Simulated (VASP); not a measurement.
# Hf4B3 (I4/mmm) in VASP: a series of runs

Runs on Hf4B3. Level: PBE. Tasks: relaxation of cell and atoms, single point.

All numbers are computed with VASP 6.6.1; they aren't measurements. Logs are shortened: lines on timing, memory, paths and dates and some standing lists are left out, and cuts for length are marked.

## (1) The cell of the first run

It takes space group I4/mmm (No. 139, tetragonal). Conventional cell: a = 4.791 Å, b = 4.791 Å, c = 9.617 Å, α = 90.00°, β = 90.00°, γ = 90.00°. Within 3.2 Å of Hf (site symmetry mmm) lie 4 B at 2.40 Å. Hf (site symmetry 4mm) has 5 B at 2.36 to 2.40 Å within 3.1 Å. B (site symmetry -4m2) has 6 Hf at 2.40 Å within 3.2 Å. B (site symmetry 4/mmm) has 6 Hf at 2.36 to 2.40 Å within 3.1 Å.

The cell was generated, and may not be a known phase.

## (2) Relaxation of cell and atoms, PBE

The input, INCAR:

```
SYSTEM = Hf4B3
ALGO     = Fast           ! electronic algorithm
EDIFF    = 1E-7           ! SCF threshold, eV
EDIFFG   = -0.01          ! ionic threshold
ENCUT    = 600            ! plane-wave cutoff, eV
GGA      = PE             ! functional
IBRION   = 2              ! ionic algorithm
ISIF     = 3              ! what is computed and relaxed
ISMEAR   = 0              ! smearing method
LASPH    = .TRUE.         ! aspherical terms in the spheres
LCHARG   = .FALSE.        ! write CHGCAR
LREAL    = .FALSE.        ! projectors in reciprocal space
LWAVE    = .FALSE.        ! write WAVECAR
NELM     = 60             ! most SCF steps
NSW      = 100            ! ionic steps
PREC     = Accurate       ! precision mode
SIGMA    = 0.1            ! smearing width, eV
```

The input, KPOINTS:

```
k-points
0
G
  10 10 10
  0 0 0
```

The input, POSCAR:

```
Hf4B3
1.0
   -2.3953118177      2.3953118177      4.8082583321
    2.3953118177     -2.3953118177      4.8082583321
    2.3953118177      2.3953118177     -4.8082583321
Hf B
4 3
Direct
    0.0000000000      0.5000000000      0.5000000000
    0.2541805816      0.2541805816      0.0000000000
    0.5000000000      0.0000000000      0.5000000000
    0.7458194184      0.7458194184      0.0000000000
    0.2500000000      0.7500000000      0.5000000000
    0.5000000000      0.5000000000      0.0000000000
    0.7500000000      0.2500000000      0.5000000000
```

Potentials or basis: VASP PAW PBE potentials, release 64 (Hf_pv, B).

Run with:

```sh
cat potpaw_PBE.64/Hf_pv/POTCAR potpaw_PBE.64/B/POTCAR > POTCAR
mpirun -np 1 vasp_std > vasp.out
```

OUTCAR:

```text
SYSTEM = Hf4B3
   EDIFF = 1E-7
   EDIFFG = -0.01
   ENCUT = 600
   GGA = PE
   IBRION = 2
   ISIF = 3
   ISMEAR = 0
   LASPH = .TRUE.
   LREAL = .FALSE.
   NELM = 60
   NSW = 100
   PREC = Accurate

 ion  position               nearest neighbor table
   1  0.000  0.500  0.500-   6 2.40   6 2.40   7 2.40   5 2.40   4 3.37   2 3.37   2 3.37   4 3.37
                             3 3.39   3 3.39   3 3.39   3 3.39   2 3.42   4 3.42   2 3.42   4 3.42
   2  0.254  0.254  0.000-   6 2.36   5 2.40   7 2.40   5 2.40   7 2.40   1 3.37   3 3.37   3 3.37
                             1 3.37   4 3.39   4 3.39   4 3.39   4 3.39   1 3.42   3 3.42   1 3.42
   3  0.500  0.000  0.500-   6 2.40   6 2.40   7 2.40   5 2.40   4 3.37   2 3.37   2 3.37   4 3.37
                             1 3.39   1 3.39   1 3.39   1 3.39   4 3.42   2 3.42   2 3.42   4 3.42
   4  0.746  0.746  0.000-   6 2.36   7 2.40   5 2.40   5 2.40   7 2.40   3 3.37   1 3.37   3 3.37
                             1 3.37   2 3.39   2 3.39   2 3.39   2 3.39   3 3.42   1 3.42   1 3.42
   5  0.250  0.750  0.500-   2 2.40   4 2.40   2 2.40   4 2.40   3 2.40   1 2.40
   6  0.500  0.500  0.000-   2 2.36   4 2.36   3 2.40   1 2.40   3 2.40   1 2.40
   7  0.750  0.250  0.500-   2 2.40   4 2.40   2 2.40   4 2.40   3 2.40   1 2.40

  LATTYP: Found a body centered tetragonal cell.
 ALAT       =     4.7906236354
 C/A-ratio  =     2.0073621716

  Lattice vectors:

 A1 = (  -2.3953118177,   2.3953118177,   4.8082583321)
 A2 = (   2.3953118177,  -2.3953118177,   4.8082583321)
 A3 = (   2.3953118177,   2.3953118177,  -4.8082583321)

Analysis of symmetry for initial positions (statically):
=====================================================================
 Subroutine PRICEL returns:
 Original cell was already a primitive cell.

 Routine SETGRP: Setting up the symmetry group for a
 body centered tetragonal supercell.

 Subroutine GETGRP returns: Found 16 space group operations
 (whereof 16 operations were pure point group operations)
 out of a pool of 16 trial point group operations.

The static configuration has the point symmetry D_4h.

Analysis of symmetry for dynamics (positions and initial velocities):
=====================================================================
 Subroutine PRICEL returns:
 Original cell was already a primitive cell.

 Routine SETGRP: Setting up the symmetry group for a
 body centered tetragonal supercell.

 Subroutine GETGRP returns: Found 16 space group operations
 (whereof 16 operations were pure point group operations)
 out of a pool of 16 trial point group operations.

The dynamic configuration has the point symmetry D_4h.

 Subroutine INISYM returns: Found 16 space group operations
 (whereof 16 operations are pure point group operations),
 and found     1 'primitive' translations

----------------------------------------------------------------------------------------

                                     Primitive cell

  volume of cell :     110.3499

  direct lattice vectors                    reciprocal lattice vectors
    -2.395311818  2.395311818  4.808258332     0.000000000  0.208741090  0.103987757
     2.395311818 -2.395311818  4.808258332     0.208741090  0.000000000  0.103987757
     2.395311818  2.395311818 -4.808258332     0.208741090  0.208741090  0.000000000

  length of vectors
     5.881699210  5.881699210  5.881699210     0.233208697  0.233208697  0.295204481

  position of ions in fractional coordinates (direct lattice)
     0.000000000  0.500000000  0.500000000
     0.254180582  0.254180582  0.000000000
     0.500000000  0.000000000  0.500000000
     0.745819418  0.745819418  0.000000000
     0.250000000  0.750000000  0.500000000
     0.500000000  0.500000000  0.000000000
     0.750000000  0.250000000  0.500000000

  ion indices of the primitive-cell ions
   primitive index   ion index
                 1           1
                 2           2
                 3           3
                 4           4
                 5           5
                 6           6
                 7           7

----------------------------------------------------------------------------------------

 KPOINTS: k-points

Automatic generation of k-mesh.
 Grid dimensions read from file:
 generate k-points for:   10   10   10

 Generating k-lattice:

  Cartesian coordinates                     Fractional coordinates (reciprocal lattice)
     0.000000000  0.020874109  0.010398776     0.100000000  0.000000000  0.000000000
     0.020874109  0.000000000  0.010398776     0.000000000  0.100000000  0.000000000
     0.020874109  0.020874109  0.000000000     0.000000000  0.000000000  0.100000000

  Length of vectors
     0.023320870  0.023320870  0.029520448

  Shift w.r.t. Gamma in fractional coordinates (k-lattice)
     0.000000000  0.000000000  0.000000000

 Subroutine IBZKPT returns following result:
 ===========================================

 Found    102 irreducible k-points:

 Following reciprocal coordinates:
            Coordinates               Weight
  0.000000  0.000000  0.000000      1.000000
  0.100000  0.000000 -0.000000      8.000000
  0.200000  0.000000 -0.000000      8.000000
  0.300000  0.000000 -0.000000      8.000000
  0.400000  0.000000 -0.000000      8.000000
  0.500000  0.000000 -0.000000      4.000000
[... 16 lines left out ...]
  0.300000  0.300000 -0.000000      8.000000
  0.400000  0.300000 -0.000000     16.000000
 [... further k-points ...]
   k-points           NKPTS =    102   k-points in BZ     NKDIM =    102   number of bands    NBANDS=     29
   number of dos      NEDOS =    301   number of ions     NIONS =      7
   total plane-waves  NPLWV = 110592
   dimension x,y,z NGX =    48 NGY =   48 NGZ =   48
   dimension x,y,z NGXF=    96 NGYF=   96 NGZF=   96
   ions per type =               4   3
   NGX,Y,Z   is equivalent  to a cutoff of  13.57, 13.57, 13.57 a.u.
   NGXF,Y,Z  is equivalent  to a cutoff of  27.13, 27.13, 27.13 a.u.
 SYSTEM =  Hf4B3
   PREC   = accura    normal or accurate (medium, high low for compatibility)
   ISTART =      0    job   : 0-new  1-cont  2-samecut
   ICHARG =      2    charge: 1-file 2-atom 10-const
   ISPIN  =      1    spin polarized calculation?
   LNONCOLLINEAR =      F non collinear calculations
   LSORBIT =      F    spin-orbit coupling
   LASPH  =      T    aspherical Exc in radial PAW
   ENCUT  =  600.0 eV  44.10 Ry    6.64 a.u.  11.75 11.75 11.75*2*pi/ulx,y,z
   NELM   =     60;   NELMIN=  2; NELMDL= -5     # of ELM steps
   EDIFF  = 0.1E-06   stopping-criterion for ELM
   LREAL  =      F    real-space projection
   EDIFFG = -.1E-01   stopping-criterion for IOM
   NSW    =    100    number of steps for IOM
   IBRION =      2    ionic relax: 0-MD 1-quasi-New 2-CG
   NFREE  =      1    steps in history (QN), initial steepest desc. (CG)
   ISIF   =      3    stress and relaxation
   ISYM   =      2    0-nonsym 1-usesym 2-fastsym
   POTIM  = 0.5000    time-step for ionic-motion
   TEBEG  =    0.0;   TEEND  =   0.0 temperature during run
   PSTRESS=    0.0 pullay stress
   NELECT =      49.0000    total number of electrons
   NUPDOWN=      -1.0000    fix difference up-down
   EMIN   =  10.00;   EMAX   =-10.00  energy-range for DOS
   EFERMI =   0.00;   METHOD = LEGACY
   ISMEAR =     0;   SIGMA  =   0.10  broadening in eV -4-tet -1-fermi 0-gaus
   EFERMI_NEDOS =   21; number of points for ismear=-14 and -15
   IALGO  =     68    algorithm
   IMIX   =      4    mixing-type and parameters
     AMIX     =   0.40;   BMIX     =  1.00
     AMIX_MAG =   1.60;   BMIX_MAG =  1.00
  volume/ion in A,a.u.               =      15.76       106.38
  Fermi-wavevector in a.u.,A,eV,Ry     =   1.248963  2.360198 21.223843  1.559908
  Thomas-Fermi vector in A             =   2.383025
   LORBIT       =      0    0 simple, 1 ext, 2 COOP (PROOUT), +10 PAW based schemes
   GGA     = PE    functional components
   LHFCALC =     F    Hartree Fock is set to
   AEXX    =    0.0000 exact exchange contribution
   IVDW    =     0    specifies the selected vdW correction
   LEPSILON=     F    determine dielectric tensor
   LRPA    =     F    only Hartree local field effects (RPA)
 conjugate gradient relaxation of ions
 non-spin polarized calculation
 RMM-DIIS sequential band-by-band and
 Gauss-broadening in eV      SIGMA  =   0.10
  energy-cutoff  :      600.00
  volume of cell :      110.35
 maximum number of plane-waves:      3739
   NGX = 23   NGY = 23   NGZ = 23

--------------------------------------- Ionic step        1  -------------------------------------------

 number of electron      49.0000002 magnetization

 Free energy of the ion-electron system (eV)
  ---------------------------------------------------
  ext. energy  EPLUGINS =         0.00000000
  ---------------------------------------------------
  free energy    TOTEN  =       -62.72581749 eV

  energy without entropy =      -62.70726027  energy(sigma->0) =      -62.71653888

------------------------ aborting loop because EDIFF is reached ----------------------------------------

  FORCE on cell =-STRESS in cart. coord.  units (eV):
  Direction    XX          YY          ZZ          XY          YZ          ZX
  --------------------------------------------------------------------------------------
  -------------------------------------------------------------------------------------
  Total        0.0586063      0.0586063     -0.2892661      0.0000000     -0.0000000      0.0000000
  in kB        0.8509090      0.8509090     -4.1998738      0.0000000     -0.0000000      0.0000000
  external PRESSURE =      -0.8326853 kB  Pullay stress =       0.0000000 kB
[... 149 lines left out ...]
  energy  without entropy=      -62.7088795906  energy(sigma->0) =      -62.71797393

--------------------------------------- Ionic step        5  -------------------------------------------

 number of electron      49.0000002 magnetization

 Free energy of the ion-electron system (eV)
  ---------------------------------------------------
  ext. energy  EPLUGINS =         0.00000000
  ---------------------------------------------------
  free energy    TOTEN  =       -62.72712527 eV

  energy without entropy =      -62.70889094  energy(sigma->0) =      -62.71800811

 E-fermi :   4.3080     XC(G=0): -11.4105

 val. band max:        4.3008536605   @ k =   0.3000   0.3000   0.2000
 cond. band min:       4.3161433104   @ k =  -0.3000   0.4000   0.2000
 fundamental gap:      0.0152896500
 Fermi energy:         4.3080307154

 k-point     1 :       0.0000    0.0000    0.0000
  band No.  band energies     occupation
      1     -25.8520      2.00000
      2     -25.8520      2.00000
      3     -25.7059      2.00000
      4     -25.5593      2.00000
      5     -25.5365      2.00000
      6     -25.5365      2.00000
[... 757 lines left out ...]
     28       5.8443      0.00000
     29       7.3889      0.00000

 [... further k-points ...]

------------------------ aborting loop because EDIFF is reached ----------------------------------------

  FORCE on cell =-STRESS in cart. coord.  units (eV):
  Direction    XX          YY          ZZ          XY          YZ          ZX
  --------------------------------------------------------------------------------------
  -------------------------------------------------------------------------------------
  Total       -0.0617347     -0.0617347     -0.0173439      0.0000000     -0.0000000      0.0000000
  in kB       -0.8973119     -0.8973119     -0.2520932      0.0000000     -0.0000000      0.0000000
  external PRESSURE =      -0.6822390 kB  Pullay stress =       0.0000000 kB
[... 22 lines left out ...]
  FREE ENERGIE OF THE ION-ELECTRON SYSTEM (eV)
  ---------------------------------------------------
  free  energy   TOTEN  =       -62.7271252701 eV

  energy  without entropy=      -62.7088909418  energy(sigma->0) =      -62.71800811

 reached required accuracy - stopping structural energy minimisation
```

It took 37 min on 1 thread of Intel Xeon 6975P-C, shared host; peak memory 0.57 GiB.

Results:

```
Free energy                           : -62.7271 eV
Relaxed volume                        : 15.75 Å³/atom
Relaxed cell                          : a = 5.873 Å, b = 5.873 Å, c = 5.873 Å, α = 131.82°, β = 131.82°, γ = 70.51°
Space group after relaxing (to 0.1 Å) : I4/mmm (No. 139)
Energy gained by relaxing             : 0.2 meV/atom
Ionic steps                           : 5
Pressure after relaxing               : -0.1 GPa
Largest force after relaxing          : 0.004 eV/Å
Band gap on the k mesh                : zero (an odd number of electrons rules out a gap without spin polarisation)
```

Forces on the atoms (eV/Å):
```
Hf   0.000  0.000  0.000
Hf   0.000  0.000 -0.004
Hf   0.000  0.000  0.000
Hf   0.000  0.000  0.004
B    0.000  0.000  0.000
B    0.000  0.000  0.000
B    0.000  0.000  0.000
```

Step by step:
| step | energy change (eV) | largest force (eV/Å) | pressure (GPa) | volume (Å³) |
| --- | --- | --- | --- | --- |
| 1 | 0.0000 | 0.0851 | -0.08 | 110.35 |
| 2 | -0.0009 | 0.0684 | 0.04 | 110.22 |
| 3 | -0.0010 | 0.0595 | 0.11 | 110.15 |
| 4 | -0.0013 | 0.0222 | -0.19 | 110.27 |
| 5 | -0.0013 | 0.0040 | -0.07 | 110.23 |

Final structure:
```
Hf B
1.0
    -2.39716    2.39716    4.79558
     2.39716   -2.39716    4.79558
     2.39716    2.39716   -4.79558
Hf B
4 3
Direct
  0.00000 0.50000 0.50000
  0.25312 0.25312 0.00000
  0.50000 0.00000 0.50000
  0.74688 0.74688 0.00000
  0.25000 0.75000 0.50000
  0.50000 0.50000 0.00000
  0.75000 0.25000 0.50000
```

Caveat: spin-orbit coupling is left out, which moves the levels of the heavy elements; an odd number of electrons without spin polarisation forces a metal; a magnetic or distorted state may lie lower.

## (3) Single point, PBE

The input, INCAR:

```
SYSTEM = Hf4B3
ALGO = Normal ; EDIFF = 1E-6
ENCUT = 500 ; GGA = PE
GGA_COMPAT = .FALSE. ; ISIF = 2
ISMEAR = 0 ; LASPH = .TRUE.
LCHARG = .TRUE. ; LELF = .TRUE.
LREAL = .FALSE. ; LVHAR = .TRUE.
LWAVE = .FALSE. ; NBANDS = 34
NELM = 120 ; PREC = Accurate
SIGMA = 0.2
```

The input, KPOINTS:

```
k-points
0
G
  5 5 5
  0 0 0
```

The input, POSCAR:

```
Hf4B3
1.0
   -2.3951911311      2.3951911311      4.8095187096
    2.3951911311     -2.3951911311      4.8095187096
    2.3951911311      2.3951911311     -4.8095187096
Hf B
4 3
Direct
    0.0000000000      0.5000000000      0.5000000000
    0.7541437756      0.7541437756      0.0000000000
    0.2458562244      0.2458562244      0.0000000000
    0.5000000000      0.0000000000      0.5000000000
    0.2500000000      0.7500000000      0.5000000000
    0.7500000000      0.2500000000      0.5000000000
    0.0000000000      0.0000000000      0.0000000000
```

Potentials or basis: VASP PAW PBE potentials, release 64 (Hf_pv, B).

Run with:

```sh
cat potpaw_PBE.64/Hf_pv/POTCAR potpaw_PBE.64/B/POTCAR > POTCAR
mpirun -np 1 vasp_std > vasp.out
```

It took 2.4 min on 1 thread of Intel Xeon (Emerald Rapids), shared host; peak memory 0.33 GiB.

The run converged. Its results:

```
Free energy            : -62.7370 eV
Pressure               : -0.2 GPa
Largest force          : 0.018 eV/Å
Band gap on the k mesh : zero (an odd number of electrons rules out a gap without spin polarisation)
```

Forces on the atoms (eV/Å):
```
Hf   0.000  0.000  0.000
Hf   0.000  0.000  0.018
Hf   0.000  0.000 -0.018
Hf   0.000  0.000  0.000
B    0.000  0.000  0.000
B    0.000  0.000  0.000
B    0.000  0.000  0.000
```

Stress tensor (GPa, compression positive):
```
-0.11  0.00  0.00
 0.00 -0.11  0.00
 0.00  0.00 -0.27
```

Levels at points of the mesh, in eV from the Fermi level:
| k point | band 21 | band 22 | band 23 | band 24 | band 25 | band 26 | band 27 | band 28 |
| --- | --- | --- | --- | --- | --- | --- | --- | --- |
| (0.00, 0.00, 0.00) | -1.18 | -1.05 | -1.05 | 0.30 | 1.66 | 1.67 | 1.67 | 2.28 |

Caveat: spin-orbit coupling is left out, which moves the levels of the heavy elements; an odd number of electrons without spin polarisation forces a metal; a magnetic or distorted state may lie lower.

The gap in the log of VASP goes by the Fermi energy; the results here count the filled bands.